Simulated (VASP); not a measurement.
Crystal: Ti.

```
CELL_PARAMETERS angstrom
2.95000 0.00000 0.00000
-1.47500 2.55477 0.00000
0.00000 0.00000 4.68000
ATOMIC_POSITIONS crystal
Ti 0.33333 0.66667 0.25000
Ti 0.66667 0.33333 0.75000
```

Base run:

* Program: VASP 6.6.1
* Functional: PBEsol
* Potentials or basis: VASP PAW PBE potentials, release 64 (Ti_sv)
* Cutoff: 400 eV
* k mesh: 13 × 13 × 7
* Occupations: fermi-dirac, width 0.05 eV
* Spin: no spin polarisation

Its results: band gap on the k mesh zero (bands 12 and 13 overlap by 1.09 eV); pressure -6.6 GPa.

Task: The run is repeated on the same cell with these changes: k mesh from 13 × 13 × 7 to 6 × 6 × 3. What comes out?

Result: Band gap on the k mesh zero (bands 12 and 13 overlap by 0.86 eV); pressure -6.2 GPa.

Caveats: some runs use coarse meshes; the PAW data sets were made with another functional, which shifts forces and pressure a little; the cell stands under tension (at least some runs).

Cost: of two timed runs behind this (inputs of 2 atoms), the shorter took 10 s of wall time and the longer 62 s, on one MPI rank of Intel Xeon (Emerald Rapids) or Intel Xeon 8481C. Launch command: `mpirun -np 1 vasp_std > vasp.out`. The hosts were shared with other jobs.
